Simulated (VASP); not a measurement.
# Si16O (a cell with a defect) in VASP: single point with PBE

Aim: the single point of Si16O (a cell with a defect) with PBE.

Everything below comes from runs of VASP 6.6.1. Logs are shortened: lines on timing, memory, paths and dates and some standing lists are left out, and cuts for length are marked.

## Step 1: The cell of the first run

The cell holds a defect, 17 atoms: a = 7.679 Å, b = 7.679 Å, c = 7.679 Å, α = 60.00°, β = 60.00°, γ = 60.00°.

## Step 2: Single point, PBE, collinear spin, ferromagnetic start

Input file INCAR:

```
  PREC = Accurate
  ENCUT = 520
  EDIFF = 1E-6
  ISMEAR = -1
  SIGMA = 0.02
  LREAL = Auto
  LASPH = T
  NELM = 150
  ALGO = Normal
  ISIF = 2
  LWAVE = F
  LCHARG = F
  ISPIN = 2
  MAGMOM = 0 0 0 0 0 0 0 0 0 0 0 0 0 0 0 0 1
  LORBIT = 11
  GGA = PE
  NBANDS = 53
```

Input file KPOINTS:

```
regular mesh
0
Gamma
  2 2 2
```

Input file POSCAR:

```
Si16O
1.0
    0.0000000000      5.4300000000      5.4300000000
    5.4300000000      0.0000000000      5.4300000000
    5.4300000000      5.4300000000      0.0000000000
Si O
16 1
Direct
    0.0120745347     -0.0040777834     -0.0043400025
    0.1222352994      0.1364142704      0.1188666899
   -0.0188326238      0.0246194222      0.4931294931
    0.1189388370      0.1337755882      0.6220645494
   -0.0006967423      0.5110850947     -0.0028801008
    0.1776503827      0.6225468751      0.0821778601
    0.0437799111      0.4978079469      0.4531545801
    0.0757073497      0.6505497603      0.6259791485
    0.4967230096      0.0068062515     -0.0028243433
    0.6363173039      0.1183379797      0.1206255202
    0.4885983337      0.0158937335      0.4967409802
    0.6056110261      0.1461940062      0.6233443071
    0.5489222038      0.4916339529     -0.0325995131
    0.6231550711      0.6317491418      0.1242292483
    0.4464773199      0.5197486368      0.4991399063
    0.5732132360      0.6509706207      0.6116049558
    0.8086783475      0.5860876025      0.4269229207
```

Potentials or basis: VASP PAW PBE potentials, release 64 (Si, O).

Started as:

```bash
$ cat potpaw_PBE.64/Si/POTCAR potpaw_PBE.64/O/POTCAR > POTCAR
$ mpirun -np 1 vasp_std > vasp.out
```

OUTCAR:

```text
PREC = Accurate
   ENCUT = 520
   EDIFF = 1E-6
   ISMEAR = -1
   LREAL = Auto
   LASPH = T
   NELM = 150
   ISIF = 2
   ISPIN = 2
   LORBIT = 11
   GGA = PE

 ion  position               nearest neighbor table
   1  0.012  0.996  0.996-   4 2.35   2 2.35  10 2.36   6 2.36
   2  0.122  0.136  0.119-   1 2.35   9 2.35   3 2.35   5 2.35
   3  0.981  0.025  0.493-   2 2.35   8 2.35  12 2.35   4 2.36
   4  0.119  0.134  0.622-   7 2.31  11 2.32   1 2.35   3 2.36
   5  0.999  0.511  0.997-   8 2.35   2 2.35  14 2.36   6 2.38
   6  0.178  0.623  0.082-   7 2.33  13 2.33   1 2.36   5 2.38
   7  0.044  0.498  0.453-  17 1.66   4 2.31   8 2.32   6 2.33  16 2.95
   8  0.076  0.651  0.626-   7 2.32  15 2.33   5 2.35   3 2.35
   9  0.497  0.007  0.997-  12 2.35   2 2.35  10 2.35  14 2.35
  10  0.636  0.118  0.121-   9 2.35  13 2.35   1 2.36  11 2.36
  11  0.489  0.016  0.497-  16 2.31   4 2.32  12 2.35  10 2.36
  12  0.606  0.146  0.623-  11 2.35   9 2.35   3 2.35  15 2.36
  13  0.549  0.492  0.967-  16 2.32   6 2.33  14 2.35  10 2.35
  14  0.623  0.632  0.124-  13 2.35   9 2.35   5 2.36  15 2.38
  15  0.446  0.520  0.499-  16 2.32   8 2.33  12 2.36  14 2.38
  16  0.573  0.651  0.612-  17 1.66  11 2.31  13 2.32  15 2.32   7 2.95
  17  0.809  0.586  0.427-   7 1.66  16 1.66

  LATTYP: Found a face centered cubic cell.
 ALAT       =    10.8600000000

  Lattice vectors:

 A1 = (   0.0000000000,   5.4300000000,   5.4300000000)
 A2 = (   5.4300000000,   0.0000000000,   5.4300000000)
 A3 = (   5.4300000000,   5.4300000000,   0.0000000000)

Analysis of symmetry for initial positions (statically):
=====================================================================
 Subroutine PRICEL returns:
 Original cell was already a primitive cell.

 Routine SETGRP: Setting up the symmetry group for a
 face centered cubic supercell.

 Subroutine GETGRP returns: Found  1 space group operations
 (whereof  1 operations were pure point group operations)
 out of a pool of 48 trial point group operations.

The static configuration has the point symmetry C_1 .

Analysis of symmetry for dynamics (positions and initial velocities):
=====================================================================
 Subroutine PRICEL returns:
 Original cell was already a primitive cell.

 Routine SETGRP: Setting up the symmetry group for a
 face centered cubic supercell.

 Subroutine GETGRP returns: Found  1 space group operations
 (whereof  1 operations were pure point group operations)
 out of a pool of 48 trial point group operations.

The dynamic configuration has the point symmetry C_1 .

Analysis of structural, dynamic, and magnetic symmetry:
=====================================================================
 Subroutine PRICEL returns:
 Original cell was already a primitive cell.

 Routine SETGRP: Setting up the symmetry group for a
 face centered cubic supercell.

 Subroutine GETGRP returns: Found  1 space group operations
 (whereof  1 operations were pure point group operations)
 out of a pool of 48 trial point group operations.

The overall configuration has the point symmetry C_1 .

 Subroutine INISYM returns: Found  1 space group operations
 (whereof  1 operations are pure point group operations),
 and found     1 'primitive' translations

----------------------------------------------------------------------------------------

                                     Primitive cell

  volume of cell :     320.2060

  direct lattice vectors                    reciprocal lattice vectors
     0.000000000  5.430000000  5.430000000    -0.092081031  0.092081031  0.092081031
     5.430000000  0.000000000  5.430000000     0.092081031 -0.092081031  0.092081031
     5.430000000  5.430000000  0.000000000     0.092081031  0.092081031 -0.092081031

  length of vectors
     7.679179644  7.679179644  7.679179644     0.159489025  0.159489025  0.159489025

  position of ions in fractional coordinates (direct lattice)
     0.012074535  0.995922217  0.995659997
     0.122235299  0.136414270  0.118866690
     0.981167376  0.024619422  0.493129493
     0.118938837  0.133775588  0.622064549
     0.999303258  0.511085095  0.997119899
     0.177650383  0.622546875  0.082177860
[... 9 lines left out ...]
     0.573213236  0.650970621  0.611604956
     0.808678347  0.586087603  0.426922921

  ion indices of the primitive-cell ions
   primitive index   ion index
                 1           1
[... 61 lines left out ...]
 SYSTEM =  unknown system
   PREC   = accura    normal or accurate (medium, high low for compatibility)
   ISTART =      0    job   : 0-new  1-cont  2-samecut
   ICHARG =      2    charge: 1-file 2-atom 10-const
   ISPIN  =      2    spin polarized calculation?
   LNONCOLLINEAR =      F non collinear calculations
   LSORBIT =      F    spin-orbit coupling
   LASPH  =      T    aspherical Exc in radial PAW
   ENCUT  =  520.0 eV  38.22 Ry    6.18 a.u.  14.28 14.28 14.28*2*pi/ulx,y,z
   NELM   =    150;   NELMIN=  2; NELMDL= -5     # of ELM steps
   EDIFF  = 0.1E-05   stopping-criterion for ELM
   LREAL  =      T    real-space projection
   EDIFFG = 0.1E-04   stopping-criterion for IOM
   NSW    =      0    number of steps for IOM
   IBRION =     -1    ionic relax: 0-MD 1-quasi-New 2-CG
   NFREE  =      0    steps in history (QN), initial steepest desc. (CG)
   ISIF   =      2    stress and relaxation
   ISYM   =      2    0-nonsym 1-usesym 2-fastsym
   POTIM  = 0.5000    time-step for ionic-motion
   TEBEG  =    0.0;   TEEND  =   0.0 temperature during run
   PSTRESS=    0.0 pullay stress
   NELECT =      70.0000    total number of electrons
   NUPDOWN=      -1.0000    fix difference up-down
   EMIN   =  10.00;   EMAX   =-10.00  energy-range for DOS
   EFERMI =   0.00;   METHOD = LEGACY
   ISMEAR =    -1;   SIGMA  =   0.02  broadening in eV -4-tet -1-fermi 0-gaus
   EFERMI_NEDOS =   21; number of points for ismear=-14 and -15
   IALGO  =     38    algorithm
   IMIX   =      4    mixing-type and parameters
     AMIX     =   0.40;   BMIX     =  1.00
     AMIX_MAG =   1.60;   BMIX_MAG =  1.00
  volume/ion in A,a.u.               =      18.84       127.11
  Fermi-wavevector in a.u.,A,eV,Ry     =   0.986199  1.863645 13.232857  0.972588
  Thomas-Fermi vector in A             =   2.117562
   LORBIT       =     11    0 simple, 1 ext, 2 COOP (PROOUT), +10 PAW based schemes
   GGA     = PE    functional components
   LHFCALC =     F    Hartree Fock is set to
   AEXX    =    0.0000 exact exchange contribution
   IVDW    =     0    specifies the selected vdW correction
   LEPSILON=     F    determine dielectric tensor
   LRPA    =     F    only Hartree local field effects (RPA)
 spin polarized calculation
  energy-cutoff  :      520.00
  volume of cell :      320.21
 maximum number of plane-waves:      8646
 NGX is ok and might be reduce to    60

 number of electron      70.0000001 magnetization      -0.0000924

 number of electron      70.0000001 magnetization       0.0000392

 Free energy of the ion-electron system (eV)
  ---------------------------------------------------
  ext. energy  EPLUGINS =         0.00000000
  ---------------------------------------------------
  free energy    TOTEN  =       -92.69378122 eV

  energy without entropy =      -92.69378049  energy(sigma->0) =      -92.69378086

 E-fermi :   6.1254     XC(G=0):  -9.5313

 val. band max:        5.8814453626   @ k =   0.0000   0.0000   0.0000
 cond. band min:       6.3676036575   @ k =   0.0000   0.0000   0.0000
 fundamental gap:      0.4861582949
 Fermi energy:         6.1254363137

 spin component 1

 k-point     1 :       0.0000    0.0000    0.0000
  band No.  band energies     occupation
      1     -14.4315      1.00000
      2      -5.8135      1.00000
      3      -4.3950      1.00000
      4      -3.6910      1.00000
      5      -3.6690      1.00000
      6      -3.3259      1.00000
[... 389 lines left out ...]
     46      10.1848      0.00000
     47      10.4755      0.00000
 Fermi energy:         6.1254363137

 spin component 2

 k-point     1 :       0.0000    0.0000    0.0000
  band No.  band energies     occupation
      1     -14.4316      1.00000
      2      -5.8135      1.00000
      3      -4.3950      1.00000
      4      -3.6910      1.00000
      5      -3.6690      1.00000
      6      -3.3259      1.00000
[... 389 lines left out ...]
     46      10.1848      0.00000
     47      10.4755      0.00000
 [bands above 47 left out]

------------------------ aborting loop because EDIFF is reached ----------------------------------------

  FORCE on cell =-STRESS in cart. coord.  units (eV):
  Direction    XX          YY          ZZ          XY          YZ          ZX
  --------------------------------------------------------------------------------------
  -------------------------------------------------------------------------------------
  Total        8.6581747      8.4940859      9.2285081     -2.9832502      2.4441665     -2.1735703
  in kB       43.3218947     42.5008630     46.1756049    -14.9269397     12.2295899    -10.8756391
  external PRESSURE =      43.9994542 kB  Pullay stress =       0.0000000 kB

 VOLUME and BASIS-vectors are now :
 -----------------------------------------------------------------------------
  energy-cutoff  :      520.00
  volume of cell :      320.21
      direct lattice vectors                 reciprocal lattice vectors
     0.000000000  5.430000000  5.430000000    -0.092081031  0.092081031  0.092081031
     5.430000000  0.000000000  5.430000000     0.092081031 -0.092081031  0.092081031
     5.430000000  5.430000000  0.000000000     0.092081031  0.092081031 -0.092081031

 POSITION                                       TOTAL-FORCE (eV/Angst)
 -----------------------------------------------------------------------------------
     10.81429      5.47200      5.47342        -0.009819     -0.030721      0.002250
      1.38618      1.30918      1.40447         0.004280      0.022386     -0.001718
      2.81138      8.00543      5.46142         0.005583     -0.008685     -0.003300
      4.10421      4.02365      1.37224        -0.007665      0.034264     -0.012448
      8.18955     10.84058      8.20141         0.020354     -0.004213     -0.024945
      3.82666      1.41087      4.34507         0.014812     -0.031053      0.010512
[... 9 lines left out ...]
      6.85579      6.43356      6.64732         0.009280      0.038785     -0.037795
      5.50065      6.70931      7.57358        -0.057467     -0.019940     -0.012785
 -----------------------------------------------------------------------------------
    total drift:                                0.005373     -0.001139      0.002526

  FREE ENERGIE OF THE ION-ELECTRON SYSTEM (eV)
  ---------------------------------------------------
  free  energy   TOTEN  =       -92.6937812236 eV

  energy  without entropy=      -92.6937804911  energy(sigma->0) =      -92.69378086

 total charge

# of ion       s       p       d       tot
------------------------------------------
    1        0.740   0.952   0.000   1.692
    2        0.738   0.961   0.000   1.699
    3        0.740   0.950   0.000   1.689
    4        0.744   0.979   0.000   1.723
    5        0.744   0.938   0.000   1.682
    6        0.750   0.955   0.000   1.704
[... 9 lines left out ...]
   16        0.743   0.947   0.000   1.690
   17        1.576   3.600   0.000   5.175
--------------------------------------------------
tot         13.460  18.903   0.000  32.363

 magnetization (x)

# of ion       s       p       d       tot
------------------------------------------
    1       -0.000  -0.000   0.000  -0.000
    2        0.000   0.000   0.000   0.000
    3       -0.000  -0.000   0.000  -0.000
    4       -0.000  -0.000   0.000  -0.000
    5        0.000  -0.000   0.000  -0.000
    6        0.000   0.000   0.000   0.000
[... 9 lines left out ...]
   16        0.000   0.000   0.000   0.000
   17       -0.000  -0.000   0.000  -0.000
--------------------------------------------------
tot         -0.000  -0.000   0.000  -0.000
```

Run time: 7 min. Hardware: 1 thread of Intel Xeon Platinum 8559C (Emerald Rapids), shared host; peak memory 0.7 GiB.

Results:

```
Free energy                                           : -92.6938 eV
Pressure                                              : 4.4 GPa
Largest force                                         : 0.074 eV/Å
Band gap on the k mesh                                : 0.49 eV
Net moment                                            : 0.00 μB per cell
Valence electrons inside the program's atomic spheres : Si 1.69, 1.70, 1.72, 1.68, 1.71 (each value once); O 5.17
```

Forces on the atoms (eV/Å):
```
Si  -0.010 -0.031  0.002
Si   0.004  0.022 -0.002
Si   0.006 -0.009 -0.003
Si  -0.008  0.034 -0.012
Si   0.020 -0.004 -0.025
Si   0.015 -0.031  0.011
Si   0.030  0.012  0.041
Si  -0.007 -0.037 -0.001
Si   0.009  0.020  0.005
Si  -0.020  0.007 -0.018
Si   0.050 -0.035  0.041
Si  -0.013 -0.021  0.000
Si  -0.024  0.009  0.005
Si   0.009  0.011  0.043
Si  -0.014  0.033 -0.036
Si   0.009  0.039 -0.038
O   -0.057 -0.020 -0.013
```

Caveat: the k points lie up to 0.50 Å⁻¹ apart.
